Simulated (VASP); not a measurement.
# CsCl (Pm-3m) in VASP: a series of runs

The runs below take CsCl through vibrations by perturbation theory, with PBEsol.

Program: VASP 6.6.1. These are calculated values, not measurements. Logs are shortened: lines on timing, memory, paths and dates and some standing lists are left out, and cuts for length are marked.

## (1) The cell of the first run

Symmetry: Pm-3m, No. 221, cubic system. Conventional cell: a = 4.024 Å, b = 4.024 Å, c = 4.024 Å, α = 90.00°, β = 90.00°, γ = 90.00°. Cs (site symmetry m-3m) has 8 Cl at 3.49 Å and 6 Cs at 4.02 Å within 4.6 Å. Within 4.6 Å of Cl (site symmetry m-3m) lie 8 Cs at 3.49 Å and 6 Cl at 4.02 Å.

## (2) Vibrations by perturbation theory, PBEsol (32.59 Å³/atom)

Input file INCAR:

```
SYSTEM = CsCl
ALGO     = Normal         ! electronic algorithm
EDIFF    = 1E-8           ! SCF threshold, eV
ENCUT    = 500            ! plane-wave cutoff, eV
GGA      = PS             ! functional
GGA_COMPAT= .FALSE.      
IBRION   = 8              ! ionic algorithm
ISIF     = 2              ! what is computed and relaxed
ISMEAR   = 0              ! smearing method
LASPH    = .TRUE.         ! aspherical terms in the spheres
LCHARG   = .TRUE.         ! write CHGCAR
LREAL    = .FALSE.        ! projectors in reciprocal space
LWAVE    = .FALSE.        ! write WAVECAR
NBANDS   = 15             ! bands
NELM     = 120            ! most SCF steps
NSW      = 1              ! ionic steps
PREC     = Accurate       ! precision mode
SIGMA    = 0.01           ! smearing width, eV
```

Input file KPOINTS:

```
k-points
0
G
  6 6 6
  0 0 0
```

Input file POSCAR:

```
CsCl
1.0
    4.0242770231      0.0000000000      0.0000000000
    0.0000000000      4.0242770231      0.0000000000
    0.0000000000      0.0000000000      4.0242770231
Cs Cl
1 1
Direct
    0.0000000000      0.0000000000      0.0000000000
    0.5000000000      0.5000000000      0.5000000000
```

Potentials or basis: VASP PAW PBE potentials, release 64 (Cs_sv, Cl).

Launch:

```console
$ cat potpaw_PBE.64/Cs_sv/POTCAR potpaw_PBE.64/Cl/POTCAR > POTCAR
$ mpirun -np 1 vasp_std > vasp.out
```

OUTCAR:

```text
SYSTEM = CsCl
   EDIFF = 1E-8
   ENCUT = 500
   GGA = PS
   IBRION = 8
   ISIF = 2
   ISMEAR = 0
   LASPH = .TRUE.
   LREAL = .FALSE.
   NELM = 120
   NSW = 1
   PREC = Accurate

 ion  position               nearest neighbor table
   1  0.000  0.000  0.000-
   2  0.500  0.500  0.500-

  LATTYP: Found a simple cubic cell.
 ALAT       =     4.0242770231

  Lattice vectors:

 A1 = (   4.0242770231,   0.0000000000,   0.0000000000)
 A2 = (   0.0000000000,   4.0242770231,   0.0000000000)
 A3 = (   0.0000000000,   0.0000000000,   4.0242770231)

Analysis of symmetry for initial positions (statically):
=====================================================================
 Subroutine PRICEL returns:
 Original cell was already a primitive cell.

 Routine SETGRP: Setting up the symmetry group for a
 simple cubic supercell.

 Subroutine GETGRP returns: Found 48 space group operations
 (whereof 48 operations were pure point group operations)
 out of a pool of 48 trial point group operations.

The static configuration has the point symmetry O_h .

Analysis of symmetry for dynamics (positions and initial velocities):
=====================================================================
 Subroutine PRICEL returns:
 Original cell was already a primitive cell.

 Routine SETGRP: Setting up the symmetry group for a
 simple cubic supercell.

 Subroutine GETGRP returns: Found 48 space group operations
 (whereof 48 operations were pure point group operations)
 out of a pool of 48 trial point group operations.

The dynamic configuration has the point symmetry O_h .

 Subroutine INISYM returns: Found 48 space group operations
 (whereof 48 operations are pure point group operations),
 and found     1 'primitive' translations

----------------------------------------------------------------------------------------

                                     Primitive cell

  volume of cell :      65.1724

  direct lattice vectors                    reciprocal lattice vectors
     4.024277023  0.000000000  0.000000000     0.248491839  0.000000000  0.000000000
     0.000000000  4.024277023  0.000000000     0.000000000  0.248491839  0.000000000
     0.000000000  0.000000000  4.024277023     0.000000000  0.000000000  0.248491839

  length of vectors
     4.024277023  4.024277023  4.024277023     0.248491839  0.248491839  0.248491839

  position of ions in fractional coordinates (direct lattice)
     0.000000000  0.000000000  0.000000000
     0.500000000  0.500000000  0.500000000

  ion indices of the primitive-cell ions
   primitive index   ion index
                 1           1
                 2           2

----------------------------------------------------------------------------------------

 KPOINTS: k-points

Automatic generation of k-mesh.
 Grid dimensions read from file:
 generate k-points for:    6    6    6

 Generating k-lattice:

  Cartesian coordinates                     Fractional coordinates (reciprocal lattice)
     0.041415307  0.000000000  0.000000000     0.166666667  0.000000000  0.000000000
     0.000000000  0.041415307  0.000000000     0.000000000  0.166666667  0.000000000
     0.000000000  0.000000000  0.041415307     0.000000000  0.000000000  0.166666667

  Length of vectors
     0.041415307  0.041415307  0.041415307

  Shift w.r.t. Gamma in fractional coordinates (k-lattice)
     0.000000000  0.000000000  0.000000000

 Subroutine IBZKPT returns following result:
 ===========================================
[... 75 lines left out ...]
 Gauss-broadening in eV      SIGMA  =   0.01
  energy-cutoff  :      500.00
  volume of cell :       65.17
 maximum number of plane-waves:      1675
 NGX is ok and might be reduce to    30

--------------------------------------- Ionic step        1  -------------------------------------------

 number of electron      16.0000003 magnetization

 Free energy of the ion-electron system (eV)
  ---------------------------------------------------
  ext. energy  EPLUGINS =         0.00000000
  ---------------------------------------------------
  free energy    TOTEN  =        -6.83943834 eV

  energy without entropy =       -6.83943834  energy(sigma->0) =       -6.83943834

 E-fermi :   0.0395     XC(G=0):  -8.8197

 val. band max:       -0.0052249981   @ k =   0.0000   0.0000   0.0000
 cond. band min:       5.1605750726   @ k =   0.0000   0.0000   0.0000
 fundamental gap:      5.1658000706
 Fermi energy:         0.0394885804

 k-point     1 :       0.0000    0.0000    0.0000
  band No.  band energies     occupation
      1     -19.3030      2.00000
      2     -12.2708      2.00000
      3      -5.7182      2.00000
      4      -5.7182      2.00000
      5      -5.7182      2.00000
      6      -0.0052      2.00000
      7      -0.0052      2.00000
      8      -0.0052      2.00000
      9       5.1606      0.00000
     10       5.1606      0.00000
     11       5.3777      0.00000
     12      10.2415      0.00000
     13      10.2415      0.00000
     14      10.2415      0.00000
[... 331 lines left out ...]
      4      -6.3571      2.00000
      5      -6.3571      2.00000
      6      -1.3440      2.00000
      7      -1.3440      2.00000
      8      -1.3440      2.00000
      9       8.7281      0.00000
     10       8.7281      0.00000
     11       8.7281      0.00000
     12      10.7863      0.00000
     13      10.7863      0.00000
     14      10.7863      0.00000
     15      13.0481      0.00000

------------------------ aborting loop because EDIFF is reached ----------------------------------------

  FORCE on cell =-STRESS in cart. coord.  units (eV):
  Direction    XX          YY          ZZ          XY          YZ          ZX
  --------------------------------------------------------------------------------------
  -------------------------------------------------------------------------------------
  Total        0.2919283      0.2919283      0.2919283     -0.0000000      0.0000000     -0.0000000
  in kB        7.1766735      7.1766735      7.1766735     -0.0000000      0.0000000     -0.0000000
  external PRESSURE =       7.1766735 kB  Pullay stress =       0.0000000 kB

 VOLUME and BASIS-vectors are now :
 -----------------------------------------------------------------------------
  energy-cutoff  :      500.00
  volume of cell :       65.17
      direct lattice vectors                 reciprocal lattice vectors
     4.024277023  0.000000000  0.000000000     0.248491839  0.000000000  0.000000000
     0.000000000  4.024277023  0.000000000     0.000000000  0.248491839  0.000000000
     0.000000000  0.000000000  4.024277023     0.000000000  0.000000000  0.248491839

 POSITION                                       TOTAL-FORCE (eV/Angst)
 -----------------------------------------------------------------------------------
      0.00000      0.00000      0.00000         0.000000      0.000000      0.000000
      2.01214      2.01214      2.01214         0.000000      0.000000      0.000000
 -----------------------------------------------------------------------------------
    total drift:                                0.000000      0.000000     -0.000000

  FREE ENERGIE OF THE ION-ELECTRON SYSTEM (eV)
  ---------------------------------------------------
  free  energy   TOTEN  =        -6.8394383389 eV

  energy  without entropy=       -6.8394383389  energy(sigma->0) =       -6.83943834

[... ionic steps 2 to 3 ...]

--------------------------------------- Ionic step        4  -------------------------------------------

------------------------ aborting loop because EDIFF is reached ----------------------------------------

[... ionic steps 5 to 6 ...]

--------------------------------------- Ionic step        7  -------------------------------------------

 Free energy of the ion-electron system (eV)
  ---------------------------------------------------
  ---------------------------------------------------
  free energy    TOTEN  =        -0.19793296 eV

  energy without entropy =       -0.19793296

------------------------ aborting loop because EDIFF is reached ----------------------------------------

 INTERNAL STRAIN TENSOR  FOR ION    2  DIRECTION 1   (eV/Angst):
 -----------------------------------------------------------------------------
     0.01610 -0.00000  0.00000
    -0.00000  0.00077  0.00000
     0.00000  0.00000  0.00077

 INTERNAL STRAIN TENSOR FOR ION    2 for displacements in x,y,z  (eV/Angst):
          X           Y           Z          XY          YZ          ZX
  --------------------------------------------------------------------------------
  x     0.00000     0.00000     0.00000     0.00000     0.00000     0.00000
  y     0.00000     0.00000     0.00000     0.00000     0.00000     0.00000
  z     0.00000     0.00000     0.00000     0.00000     0.00000     0.00000

 SECOND DERIVATIVES (NOT SYMMETRIZED)
 ------------------------------------
               1X          1Y          1Z          2X          2Y          2Z
  1X    -1.131712   -0.000000    0.000000    1.131712    0.000000   -0.000000
  1Y    -0.000000   -1.131712    0.000000    0.000000    1.131712    0.000000
  1Z    -0.000000   -0.000000   -1.131712    0.000000    0.000000    1.131712
  2X     1.117108   -0.000000    0.000000   -1.117108    0.000000   -0.000000
  2Y    -0.000000    1.117108   -0.000000    0.000000   -1.117108    0.000000
  2Z    -0.000000   -0.000000    1.117108    0.000000    0.000000   -1.117108

 Eigenvectors and eigenvalues of the dynamical matrix
 ----------------------------------------------------

   1 f  =    3.127651 THz    19.651608 2PiTHz  104.327194 cm-1    12.934918 meV
             X         Y         Z           dx          dy          dz
      0.000000  0.000000  0.000000     0.461258    0.000000    0.000000
      2.012139  2.012139  2.012139    -0.887266   -0.000000    0.000000
[... 21 lines left out ...]
   6 f/i=    0.008313 THz     0.052231 2PiTHz    0.277287 cm-1     0.034379 meV
             X         Y         Z           dx          dy          dz
      0.000000  0.000000  0.000000    -0.000000   -0.000000    0.887266
      2.012139  2.012139  2.012139     0.000000    0.000000    0.461258

--------------------------------------------------------------------------------------------------------

 ELASTIC MODULI CONTR FROM IONIC RELAXATION (kBar)
 Direction    XX          YY          ZZ          XY          YZ          ZX
 --------------------------------------------------------------------------------
 XX           0.0000      0.0000      0.0000      0.0000      0.0000      0.0000
 YY           0.0000      0.0000      0.0000      0.0000      0.0000      0.0000
 ZZ           0.0000      0.0000      0.0000      0.0000      0.0000      0.0000
 XY           0.0000      0.0000      0.0000      0.0000      0.0000      0.0000
 YZ           0.0000      0.0000      0.0000      0.0000      0.0000      0.0000
 ZX           0.0000      0.0000      0.0000      0.0000      0.0000      0.0000
 --------------------------------------------------------------------------------
```

Wall time 97 s (1 thread of Intel Xeon Platinum 8259CL at 2.50GHz (Skylake/Cascade Lake), shared host); peak memory 0.23 GiB.

What came out:

```
Highest phonon frequency at Γ, LO-TO splitting left out : 104 cm⁻¹
```

Phonon frequencies in cm⁻¹ (negative: imaginary):
```tsv
q point	frequencies
(0.000, 0.000, 0.000)	0 0 0 104 104 104
```

Caveat: the PAW data sets were made with another functional, which shifts forces and pressure a little; spin-orbit coupling is left out, which moves the levels of the heavy elements.

[end of part 1 of 2]
